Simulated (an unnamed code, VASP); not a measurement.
Two plane-wave programs on NaHF2

File INCAR:

```
  PREC = Accurate
  ENCUT = 520
  EDIFF = 1E-7
  ISMEAR = 0
  SIGMA = 0.05
  LREAL = F
  LASPH = T
  NELM = 60
  ALGO = Normal
  ISIF = 2
  LWAVE = F
  LCHARG = F
  GGA = PS
  IVDW = 12
  NBANDS = 19
```

The input KPOINTS:

```
Automatic mesh
0
Gamma
  9 9 9
```

File POSCAR:

```
NaHF2
1.0
    1.5939000000      0.9202385941      5.2271000000
   -1.5939000000      0.9202385941      5.2271000000
    0.0000000000     -1.8404771881      5.2271000000
Na H F
1 1 2
Direct
    0.0000000000      0.0000000000      0.0000000000
    0.5000000000      0.5000000000      0.5000000000
    0.4168825606      0.4168825606      0.4168825606
    0.5831174394      0.5831174394      0.5831174394
```

Input for the unnamed code:

```yaml
crystal:
  lattice:
    - [1.5939, 0.9202385941, 5.2271]
    - [-1.5939, 0.9202385941, 5.2271]
    - [0.0, -1.8404771881, 5.2271]
  atoms:
    - { symbol: Na, position: [0.0, 0.0, 0.0] }
    - { symbol: H, position: [0.5, 0.5, 0.5] }
    - { symbol: F, position: [0.4168825606, 0.4168825606, 0.4168825606] }
    - { symbol: F, position: [0.5831174394, 0.5831174394, 0.5831174394] }
basis:
  ecutwfc: 520.0
kpoints:
  mp_grid: { grid: [9, 9, 9] }
hamiltonian:
  xc: pbesol
  pseudopotentials: { kind: paw }
  dispersion: d3bj
scf:
  occupations: { method: gaussian, width: 0.05 }
output:
  forces: true
  stress: true
  eigenvalues: true
```

Alike in both runs: task single point; functional PBEsol; dispersion D3(BJ); k mesh 9 × 9 × 9; occupations gaussian, width 0.05 eV; no spin polarisation.

|  | VASP | unnamed code |
| --- | --- | --- |
| version | VASP 6.6.1 | unnamed code |
| potentials or method | VASP PAW PBE potentials, release 64 (Na_pv, H, F) | scalar-relativistic, plane waves, PAW |
| plane-wave cutoff (eV) | 520 | 520 |
| valence electrons in the cell | 22 | 24 |

```csv
,VASP,unnamed code,unnamed code less VASP
gap on the k mesh at the Fermi level (eV),6.24,6.27,+0.026
least direct gap on the mesh (eV),6.38,6.41,+0.025
pressure (GPa),-7.1,-7.0,+0.17
"traceless stress, the component that is largest in VASP (GPa)",-19.77,-19.84,-0.074
rms of the force components (eV/Å),0.981,0.977,-0.0046
```

VASP's potentials were made for PBE, not for PBEsol. Atom by atom the forces differ by 0.005 eV/Å (rms over components). VASP's potentials hold 22 valence electrons a cell and the unnamed code's 24, so a difference there can come from the potentials and not from the codes.

Cost of the runs:

- unnamed code: 7.5 s of wall time on 1 thread of an Arm Neoverse N1, started by `dft run input.yaml --threads 1 --pin off --max-ram 2048MiB --backend cpu --events-out ev --progress --plain --runs-dir out`.

Each time is that of a single run on a shared host, so it is rough. A time includes anything else that the run computed. The unnamed code was a development build. These times show the scale of the cost.
